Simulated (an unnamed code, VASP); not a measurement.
## One calculation of SnO, two programs

```xyz
4
Lattice="3.3550 0.0000 0.0000 0.0000 5.6741 0.0000 0.0000 0.0000 4.2220" Properties=species:S:1:pos:R:3 pbc="T T T"
Sn    1.6775    4.3582    0.0555
Sn    0.0000    1.3159    2.1765
O     1.6775    0.6171    1.0000
O     0.0000    5.0570    3.1110
```

Alike in both runs: task single point; functional PBEsol; k mesh 8 × 5 × 6; occupations fermi-dirac, width 0.02 eV; no spin polarisation.

```csv
,VASP,unnamed code
version,VASP 6.6.1,unnamed code
potentials or method,"VASP PAW PBE potentials, release 64 (Sn_d, O_h)","scalar-relativistic, plane waves, PAW"
plane-wave cutoff (eV),1340,600
valence electrons in the cell,40,40
```

```csv
,VASP,unnamed code,unnamed code less VASP
rms of the force components (eV/Å),0.168,0.198,+0.0298
```

VASP's potentials were made for PBE, not for PBEsol. Atom by atom the forces differ by 0.031 eV/Å (rms over components).

Run times:

- unnamed code: 12 s of wall time on 2 threads of an Arm Neoverse V2, started by `dft run input.yaml --threads 2 --pin off --max-ram 6144MiB --backend cpu --events-out ev --progress --plain --runs-dir out`.

Each time is that of a single run on a shared host, so it is rough. A run may also have computed things that aren't shown. The unnamed code was a development build. These times show the scale of the cost.
